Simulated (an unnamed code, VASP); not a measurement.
## One calculation of Sc, two programs

INCAR

```
SYSTEM = Sc
PREC = Accurate
ENCUT = 520
EDIFF = 1E-7
ISMEAR = 0
SIGMA = 0.15
LREAL = .False.
LASPH = .True.
NELM = 80
ALGO = Fast
ISIF = 2
LWAVE = .False.
LCHARG = .False.
GGA = PS
NBANDS = 12
```

File KPOINTS:

```
regular mesh
0
Gamma
  18 18 18
  0 0 0
```

The input POSCAR:

```
Sc
1.0
    0.0000000000      2.4407875000      2.2705000000
    2.4407875000      0.0000000000      2.2705000000
    2.4407875000      2.4407875000      0.0000000000
Sc
1
Direct
    0.0000000000      0.0000000000      0.0000000000
```

Input for the unnamed code:

```yaml
crystal:
  lattice:
    - [0.0, 2.4407875, 2.2705]
    - [2.4407875, 0.0, 2.2705]
    - [2.4407875, 2.4407875, 0.0]
  atoms:
    - { symbol: Sc, position: [0.0, 0.0, 0.0] }
basis:
  ecutwfc: 420
kpoints:
  mp_grid: { grid: [18, 18, 18] }
hamiltonian:
  xc: pbesol
scf:
  occupations: { method: gaussian, width: 0.15 }
output:
  forces: true
  stress: true
  eigenvalues: true
```

Change from the starting cell: strain +0.0750 x Voigt [1, 1, 0, 0, 0, 0], atoms carried along.

Alike in both runs: task single point; functional PBEsol; k mesh 18 × 18 × 18; occupations gaussian, width 0.15 eV; no spin polarisation.

|  | VASP | unnamed code |
| --- | --- | --- |
| version | VASP 6.6.1 | unnamed code |
| potentials or method | VASP PAW PBE potentials, release 64 (Sc_sv) | scalar-relativistic, plane waves, PAW |
| plane-wave cutoff (eV) | 520 | 420 |
| valence electrons in the cell | 11 | 11 |

|  | VASP | unnamed code | unnamed code less VASP |
| --- | --- | --- | --- |
| gap on the k mesh at the Fermi level (eV) | none | none | - |
| pressure (GPa) | -5.9 | -5.9 | +0.01 |
| traceless stress, the component that is largest in VASP (GPa) | 1.02 | 1.02 | -0.002 |

VASP's potentials were made for PBE, not for PBEsol. A gap of «none» marks a metal or a gap that the smearing closes.

How long it took:

|  | unnamed code | VASP |
| --- | --- | --- |
| wall time | 4.9 s | not given |
| run on | 1 thread | 1 core |
| processor | Arm Neoverse V2 | Intel Xeon 6975P-C (Granite Rapids) |
| launch command | `dft run input.yaml --threads 1 --pin off --max-ram 2560MiB --backend cpu --events-out ev --progress --plain --runs-dir out` | `mpirun -np 1 vasp_std > vasp.out` |

Each time is that of a single run on a host shared with other jobs, which can slow it. A run may also have computed things that aren't shown. The unnamed code was a development build.
